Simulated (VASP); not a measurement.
# SiSbS3 (Amm2) in VASP: single point with PBE

Aim: the single point of SiSbS3 with PBE.

All numbers are computed with VASP 6.6.1; they aren't measurements. Logs are shortened: lines on timing, memory, paths and dates and some standing lists are left out, and cuts for length are marked.

## 1. The cell of the first run

The structure is orthorhombic, space group Amm2 (No. 38). Conventional cell: a = 4.404 Å, b = 6.711 Å, c = 8.104 Å, α = 90.00°, β = 90.00°, γ = 90.00°. Within 2.9 Å of Si (site symmetry mm2) lie 4 S at 2.18 to 2.31 Å. Sb (site symmetry mm2) has 5 S at 2.51 to 2.81 Å within 3.3 Å. Within 2.9 Å of S (site symmetry m) lie 1 Si at 2.18 Å and 2 Sb at 2.81 Å. Within 3.0 Å of S (site symmetry mm2) lie 2 Si at 2.31 Å and 1 Sb at 2.51 Å.

The cell was generated, and may not be a known phase.

## 2. Single point, PBE

Input file INCAR:

```
SYSTEM = SiSbS3
PREC = Accurate
ENCUT = 500
EDIFF = 1E-6
ISMEAR = 0
SIGMA = 0.2
LREAL = .False.
LASPH = .True.
NELM = 120
ALGO = Normal
ISIF = 2
LWAVE = .False.
LCHARG = .False.
GGA = PE
NBANDS = 22
GGA_COMPAT = .False.
```

Input file KPOINTS:

```
Automatic mesh
0
Gamma
  4 4 4
  0 0 0
```

Input file POSCAR:

```
SiSbS3
1.0
    4.4036452007      0.0000000000      0.0000000000
    0.0000000000      3.3556212351      4.0518850923
    0.0000000000     -3.3556212351      4.0518850923
Si Sb S
1 1 3
Direct
    0.5000000000      0.5066652169      0.5066652169
    0.0000000000      0.1118611141      0.1118611141
    0.5000000000      0.4236231979      0.9288356749
    0.5000000000      0.9288356749      0.4236231979
    0.0000000000      0.4220147962      0.4220147962
```

Potentials or basis: VASP PAW PBE potentials, release 64 (Si, Sb, S).

Launch:

```bash
> cat potpaw_PBE.64/Si/POTCAR potpaw_PBE.64/Sb/POTCAR potpaw_PBE.64/S/POTCAR > POTCAR
> mpirun -np 1 vasp_std > vasp.out
```

OUTCAR:

```text
SYSTEM = SiSbS3
   PREC = Accurate
   ENCUT = 500
   EDIFF = 1E-6
   ISMEAR = 0
   LREAL = .False.
   LASPH = .True.
   NELM = 120
   ISIF = 2
   GGA = PE

 ion  position               nearest neighbor table
   1  0.500  0.507  0.507-   3 2.18   4 2.18   5 2.31   5 2.31
   2  0.000  0.112  0.112-   5 2.51   4 2.81   3 2.81   3 2.81   4 2.81
   3  0.500  0.424  0.929-   1 2.18   2 2.81   2 2.81
   4  0.500  0.929  0.424-   1 2.18   2 2.81   2 2.81
   5  0.000  0.422  0.422-   1 2.31   1 2.31   2 2.51

  LATTYP: Found a base centered orthorhombic cell.
 ALAT       =     6.7112424702
 B/A-ratio  =     1.2074917902
 C/A-ratio  =     0.6561594549

  Lattice vectors:

 A1 = (   0.0000000000,   3.3556212351,  -4.0518850923)
 A2 = (   0.0000000000,   3.3556212351,   4.0518850923)
 A3 = (   4.4036452007,   0.0000000000,   0.0000000000)

Analysis of symmetry for initial positions (statically):
=====================================================================
 Subroutine PRICEL returns:
 Original cell was already a primitive cell.

 Routine SETGRP: Setting up the symmetry group for a
 base centered orthorhombic supercell.

 Subroutine GETGRP returns: Found  4 space group operations
 (whereof  4 operations were pure point group operations)
 out of a pool of  8 trial point group operations.

The static configuration has the point symmetry C_2v.

Analysis of symmetry for dynamics (positions and initial velocities):
=====================================================================
 Subroutine PRICEL returns:
 Original cell was already a primitive cell.

 Routine SETGRP: Setting up the symmetry group for a
 base centered orthorhombic supercell.

 Subroutine GETGRP returns: Found  4 space group operations
 (whereof  4 operations were pure point group operations)
 out of a pool of  8 trial point group operations.

The dynamic configuration has the point symmetry C_2v.

 Subroutine INISYM returns: Found  4 space group operations
 (whereof  4 operations are pure point group operations),
 and found     1 'primitive' translations

----------------------------------------------------------------------------------------

                                     Primitive cell

  volume of cell :     119.7491

  direct lattice vectors                    reciprocal lattice vectors
     4.403645201  0.000000000  0.000000000     0.227084598  0.000000000  0.000000000
     0.000000000  3.355621235  4.051885092     0.000000000  0.149003706  0.123399353
     0.000000000 -3.355621235  4.051885092     0.000000000 -0.149003706  0.123399353

  length of vectors
     4.403645201  5.260985333  5.260985333     0.227084598  0.193467064  0.193467064

  position of ions in fractional coordinates (direct lattice)
     0.500000000  0.506665217  0.506665217
     0.000000000  0.111861114  0.111861114
     0.500000000  0.423623198  0.928835675
     0.500000000  0.928835675  0.423623198
     0.000000000  0.422014796  0.422014796

  ion indices of the primitive-cell ions
   primitive index   ion index
                 1           1
                 2           2
                 3           3
                 4           4
                 5           5

----------------------------------------------------------------------------------------

 KPOINTS: Automatic mesh

Automatic generation of k-mesh.
 Grid dimensions read from file:
 generate k-points for:    4    4    4

 Generating k-lattice:

  Cartesian coordinates                     Fractional coordinates (reciprocal lattice)
     0.056771149  0.000000000  0.000000000     0.250000000  0.000000000  0.000000000
     0.000000000  0.037250927  0.030849838     0.000000000  0.250000000  0.000000000
     0.000000000 -0.037250927  0.030849838     0.000000000  0.000000000  0.250000000

  Length of vectors
     0.056771149  0.048366766  0.048366766

  Shift w.r.t. Gamma in fractional coordinates (k-lattice)
     0.000000000  0.000000000  0.000000000

 Subroutine IBZKPT returns following result:
 ===========================================

 Found     21 irreducible k-points:

 Following reciprocal coordinates:
            Coordinates               Weight
  0.000000  0.000000  0.000000      1.000000
  0.250000  0.000000  0.000000      2.000000
  0.500000  0.000000  0.000000      1.000000
  0.000000  0.250000 -0.000000      4.000000
  0.250000  0.250000 -0.000000      8.000000
  0.500000  0.250000 -0.000000      4.000000
[... 13 lines left out ...]
  0.250000  0.500000  0.500000      2.000000
  0.500000  0.500000  0.500000      1.000000
   k-points           NKPTS =     21   k-points in BZ     NKDIM =     21   number of bands    NBANDS=     22
   number of dos      NEDOS =    301   number of ions     NIONS =      5
   total plane-waves  NPLWV =  51200
   dimension x,y,z NGX =    32 NGY =   40 NGZ =   40
   dimension x,y,z NGXF=    64 NGYF=   80 NGZF=   80
   ions per type =               1   1   3
   NGX,Y,Z   is equivalent  to a cutoff of  12.08, 12.64, 12.64 a.u.
   NGXF,Y,Z  is equivalent  to a cutoff of  24.16, 25.28, 25.28 a.u.
 SYSTEM =  SiSbS3
   PREC   = accura    normal or accurate (medium, high low for compatibility)
   ISTART =      0    job   : 0-new  1-cont  2-samecut
   ICHARG =      2    charge: 1-file 2-atom 10-const
   ISPIN  =      1    spin polarized calculation?
   LNONCOLLINEAR =      F non collinear calculations
   LSORBIT =      F    spin-orbit coupling
   LASPH  =      T    aspherical Exc in radial PAW
   ENCUT  =  500.0 eV  36.75 Ry    6.06 a.u.   8.03  9.59  9.59*2*pi/ulx,y,z
   NELM   =    120;   NELMIN=  2; NELMDL= -5     # of ELM steps
   EDIFF  = 0.1E-05   stopping-criterion for ELM
   LREAL  =      F    real-space projection
   EDIFFG = 0.1E-04   stopping-criterion for IOM
   NSW    =      0    number of steps for IOM
   IBRION =     -1    ionic relax: 0-MD 1-quasi-New 2-CG
   NFREE  =      0    steps in history (QN), initial steepest desc. (CG)
   ISIF   =      2    stress and relaxation
   ISYM   =      2    0-nonsym 1-usesym 2-fastsym
   POTIM  = 0.5000    time-step for ionic-motion
   TEBEG  =    0.0;   TEEND  =   0.0 temperature during run
   PSTRESS=    0.0 pullay stress
   NELECT =      27.0000    total number of electrons
   NUPDOWN=      -1.0000    fix difference up-down
   EMIN   =  10.00;   EMAX   =-10.00  energy-range for DOS
   EFERMI =   0.00;   METHOD = LEGACY
   ISMEAR =     0;   SIGMA  =   0.20  broadening in eV -4-tet -1-fermi 0-gaus
   EFERMI_NEDOS =   21; number of points for ismear=-14 and -15
   IALGO  =     38    algorithm
   IMIX   =      4    mixing-type and parameters
     AMIX     =   0.40;   BMIX     =  1.00
     AMIX_MAG =   1.60;   BMIX_MAG =  1.00
  volume/ion in A,a.u.               =      23.95       161.62
  Fermi-wavevector in a.u.,A,eV,Ry     =   0.996411  1.882944 13.508346  0.992835
  Thomas-Fermi vector in A             =   2.128498
   LORBIT       =      0    0 simple, 1 ext, 2 COOP (PROOUT), +10 PAW based schemes
   GGA     = PE    functional components
   LHFCALC =     F    Hartree Fock is set to
   AEXX    =    0.0000 exact exchange contribution
   IVDW    =     0    specifies the selected vdW correction
   LEPSILON=     F    determine dielectric tensor
   LRPA    =     F    only Hartree local field effects (RPA)
 non-spin polarized calculation
 Gauss-broadening in eV      SIGMA  =   0.20
  energy-cutoff  :      500.00
  volume of cell :      119.75
 maximum number of plane-waves:      3060
   NGX = 17   NGY = 19   NGZ = 19

 number of electron      26.9999998 magnetization

 Free energy of the ion-electron system (eV)
  ---------------------------------------------------
  ext. energy  EPLUGINS =         0.00000000
  ---------------------------------------------------
  free energy    TOTEN  =       -22.92202279 eV

  energy without entropy =      -22.89781077  energy(sigma->0) =      -22.90991678

 E-fermi :   5.1458     XC(G=0):  -8.9925

 val. band max:        5.1374245673   @ k =   0.0000   0.5000   0.5000
 cond. band min:       5.2266898573   @ k =   0.2500   0.5000  -0.0000
 fundamental gap:      0.0892652900
 Fermi energy:         5.1458149035

 k-point     1 :       0.0000    0.0000    0.0000
  band No.  band energies     occupation
      1     -10.2302      2.00000
      2      -7.6005      2.00000
      3      -7.5979      2.00000
      4      -4.8750      2.00000
      5      -1.3066      2.00000
      6      -0.6941      2.00000
[... 14 lines left out ...]
     21      11.1710      0.00000
     22      11.6958      0.00000

 k-point     2 :       0.2500    0.0000    0.0000
  band No.  band energies     occupation
      1      -9.8892      2.00000
      2      -7.9654      2.00000
      3      -7.5183      2.00000
      4      -4.8362      2.00000
      5      -1.7195      2.00000
      6      -1.4494      2.00000
[... 14 lines left out ...]
     21      10.8805      0.00000
     22      12.2164      0.00000

 k-point     3 :       0.5000    0.0000    0.0000
  band No.  band energies     occupation
      1      -8.9787      2.00000
      2      -8.9729      2.00000
      3      -7.4316      2.00000
      4      -4.4608      2.00000
      5      -2.9322      2.00000
      6      -1.2541      2.00000
[... 14 lines left out ...]
     21      11.0604      0.00000
     22      11.4660      0.00000

 k-point     4 :       0.0000    0.2500   -0.0000
  band No.  band energies     occupation
      1     -10.0512      2.00000
      2      -8.0799      2.00000
      3      -7.5964      2.00000
      4      -4.3854      2.00000
      5      -1.1695      2.00000
      6      -1.0484      2.00000
[... 14 lines left out ...]
     21      10.7704      0.00000
     22      11.4645      0.00000

 k-point     5 :       0.2500    0.2500   -0.0000
  band No.  band energies     occupation
      1      -9.7223      2.00000
      2      -8.0820      2.00000
      3      -7.7377      2.00000
      4      -4.6214      2.00000
      5      -2.2868      2.00000
      6      -1.1100      2.00000
[... 14 lines left out ...]
     21      11.0597      0.00000
     22      11.6354      0.00000

 k-point     6 :       0.5000    0.2500   -0.0000
  band No.  band energies     occupation
      1      -8.9290      2.00000
      2      -8.7958      2.00000
      3      -7.6762      2.00000
      4      -4.6501      2.00000
      5      -3.1941      2.00000
      6      -0.8768      2.00000
[... 14 lines left out ...]
     21      11.0248      0.00000
     22      11.4323      0.00000

 k-point     7 :       0.0000    0.5000   -0.0000
  band No.  band energies     occupation
      1      -9.7855      2.00000
      2      -8.5810      2.00000
      3      -7.5949      2.00000
      4      -3.8684      2.00000
      5      -1.5693      2.00000
      6      -0.9978      2.00000
[... 249 lines left out ...]
      6      -0.5283      2.00000
[... 14 lines left out ...]
     21      10.9477      0.00000
     22      11.3037      0.00000

 k-point    18 :       0.5000   -0.2500    0.2500
  band No.  band energies     occupation
      1      -8.8782      2.00000
      2      -8.5063      2.00000
      3      -8.0180      2.00000
      4      -4.8116      2.00000
      5      -3.4738      2.00000
      6      -0.5363      2.00000
[... 14 lines left out ...]
     21      10.6466      0.00000
     22      11.0701      0.00000

 k-point    19 :       0.0000    0.5000    0.5000
  band No.  band energies     occupation
      1      -9.2616      2.00000
      2      -9.0089      2.00000
      3      -7.8245      2.00000
      4      -4.0639      2.00000
      5      -1.8619      2.00000
      6      -0.7299      2.00000
[... 14 lines left out ...]
     21      10.8308      0.00000
     22      11.8218      0.00000

 k-point    20 :       0.2500    0.5000    0.5000
  band No.  band energies     occupation
      1      -9.0501      2.00000
      2      -8.8160      2.00000
      3      -7.7289      2.00000
      4      -4.5658      2.00000
      5      -3.5712      2.00000
      6      -0.5145      2.00000
[... 14 lines left out ...]
     21      11.3576      0.00000
     22      11.5855      0.00000

 k-point    21 :       0.5000    0.5000    0.5000
  band No.  band energies     occupation
      1      -8.7832      2.00000
      2      -8.5919      2.00000
      3      -7.6268      2.00000
      4      -5.0763      2.00000
      5      -4.5854      2.00000
      6      -0.4287      2.00000
[... 14 lines left out ...]
     21      10.9747      0.00000
     22      11.1645      0.00000

------------------------ aborting loop because EDIFF is reached ----------------------------------------

  FORCE on cell =-STRESS in cart. coord.  units (eV):
  Direction    XX          YY          ZZ          XY          YZ          ZX
  --------------------------------------------------------------------------------------
  -------------------------------------------------------------------------------------
  Total       -0.0108309     -0.0677465      0.3289786      0.0000000      0.0000000      0.0000000
  in kB       -0.1449114     -0.9064114      4.4015529      0.0000000      0.0000000      0.0000000
  external PRESSURE =       1.1167434 kB  Pullay stress =       0.0000000 kB

 VOLUME and BASIS-vectors are now :
 -----------------------------------------------------------------------------
  energy-cutoff  :      500.00
  volume of cell :      119.75
      direct lattice vectors                 reciprocal lattice vectors
     4.403645201  0.000000000  0.000000000     0.227084598  0.000000000  0.000000000
     0.000000000  3.355621235  4.051885092     0.000000000  0.149003706  0.123399353
     0.000000000 -3.355621235  4.051885092     0.000000000 -0.149003706  0.123399353

 POSITION                                       TOTAL-FORCE (eV/Angst)
 -----------------------------------------------------------------------------------
      2.20182      0.00000      4.10590         0.000000      0.000000      0.025773
      0.00000      0.00000      0.90650         0.000000      0.000000     -0.018141
      2.20182     -1.69530      5.48001         0.000000      0.016507     -0.010931
      2.20182      1.69530      5.48001         0.000000     -0.016507     -0.010931
      0.00000      0.00000      3.41991         0.000000      0.000000      0.014231
 -----------------------------------------------------------------------------------
    total drift:                                0.000000      0.000000     -0.001639

  FREE ENERGIE OF THE ION-ELECTRON SYSTEM (eV)
  ---------------------------------------------------
  free  energy   TOTEN  =       -22.9220227914 eV

  energy  without entropy=      -22.8978107703  energy(sigma->0) =      -22.90991678
```

Run time: 38 s. Hardware: 1 thread of Intel Xeon 8481C, shared host; peak memory 0.24 GiB.

Results:

```
Free energy            : -22.9220 eV
Pressure               : 0.1 GPa
Largest force          : 0.026 eV/Å
Band gap on the k mesh : zero (an odd number of electrons rules out a gap without spin polarisation)
```

Forces in eV/Å, atoms in the order of the input:
```
Si   0.000  0.000  0.026
Sb   0.000  0.000 -0.018
S    0.000  0.017 -0.011
S    0.000 -0.017 -0.011
S    0.000  0.000  0.014
```

Levels at points of the mesh, in eV from the Fermi level:
```csv
k point,band 11,band 12,band 13,band 14,band 15,band 16,band 17,band 18
"(0.00, 0.00, 0.00)",-2.53,-2.44,-1.79,-1.51,0.57,0.76,1.07,4.01
"(0.50, 0.00, 0.00)",-3.03,-1.89,-1.62,1.47,2.01,2.49,2.65,3.51
"(0.00, 0.50, 0.00)",-2.47,-2.16,-1.67,-0.88,0.44,1.90,2.10,4.02
"(0.50, 0.50, 0.00)",-2.44,-2.40,-1.38,0.95,2.53,2.68,2.71,3.63
"(0.00, 0.50, 0.50)",-2.69,-2.55,-1.66,-0.01,1.18,1.54,2.48,3.06
"(0.50, 0.50, 0.50)",-1.60,-1.41,-1.17,1.09,1.16,2.10,2.90,3.25
```

Caveat: spin-orbit coupling is left out, which moves the levels of the heavy elements; an odd number of electrons without spin polarisation forces a metal; a magnetic or distorted state may lie lower.

The gap in the log of VASP goes by the Fermi energy; the results here count the filled bands.